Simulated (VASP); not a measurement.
Wanted: the native input for a VASP 6.6.1 run.

```
Task                   : single point
Functional             : PBE
Potentials or basis    : VASP PAW PBE potentials, release 64 (Al, H)
Cutoff                 : 520 eV
k mesh                 : 5 × 4 × 1
Occupations            : gaussian, width 0.1 eV
Spin                   : no spin polarisation
Dipole correction      : yes
Further INCAR settings : LREAL = Auto; ALGO = Fast; EDIFF = 1e-06; NBANDS = 40
```

The structure of Al8H lies in POSCAR:

```
Al8H
1.0
    5.7143028096      0.0000000000      0.0000000000
    0.0000000000      8.0812445328      0.0000000000
    0.0000000000      0.0000000000     22.2437981863
Al H
16 2
Direct
    0.2500000000      0.2500000000      0.1798254042
    0.2500000000      0.7500000000      0.1798254042
    0.7500000000      0.2500000000      0.1798254042
    0.7500000000      0.7500000000      0.1798254042
    0.0000000000      0.0000000000      0.2440489550
    0.0000000000      0.5000000000      0.2440489550
    0.5000000000      0.0000000000      0.2440489550
    0.5000000000      0.5000000000      0.2440489550
    0.2500000000      0.2500000000      0.3102692916
    0.2500000000      0.7500000000      0.3102692916
    0.7500000000      0.2500000000      0.3102692916
    0.7500000000      0.7500000000      0.3102692916
    0.0000000000      0.0000000000      0.3706110853
    0.0000000000      0.5000000000      0.3706110853
    0.5000000000      0.0000000000      0.3706110853
    0.5000000000      0.5000000000      0.3706110853
    0.7500000000     -0.0568600539      0.4627716049
    0.7500000000      0.0568600539      0.4627716049
```

One way to write it, as run:

INCAR

```
SYSTEM = Al8H
PREC     = Accurate       ! precision mode
ENCUT    = 520            ! plane-wave cutoff, eV
EDIFF    = 1E-6           ! SCF threshold, eV
ISMEAR   = 0              ! smearing method
SIGMA    = 0.1            ! smearing width, eV
LREAL    = Auto         
LASPH    = .TRUE.         ! aspherical terms in the spheres
NELM     = 100            ! most SCF steps
ALGO     = Fast           ! electronic algorithm
ISIF     = 2              ! what is computed and relaxed
LWAVE    = .FALSE.        ! write WAVECAR
LCHARG   = .FALSE.        ! write CHGCAR
LDIPOL   = .TRUE.       
IDIPOL   = 3            
DIPOL    = 0.5 0.5 0.297
GGA      = PE             ! functional
NBANDS   = 40             ! bands
```

KPOINTS

```
regular mesh
0
G
  5 4 1
  0 0 0
```

Potentials or basis: VASP PAW PBE potentials, release 64 (Al, H).

The run is started by

```sh
$ cat potpaw_PBE.64/Al/POTCAR potpaw_PBE.64/H/POTCAR > POTCAR
$ mpirun -np 1 vasp_std > vasp.out
```

It gave:

```
Largest force          : 3.303 eV/Å
Band gap on the k mesh : zero (bands 25 and 26 overlap by 0.55 eV)
```

Run time: 12 min on 1 thread of Oxide Virtual Turin-like Processor, on a shared host, peak memory 0.85 GiB.
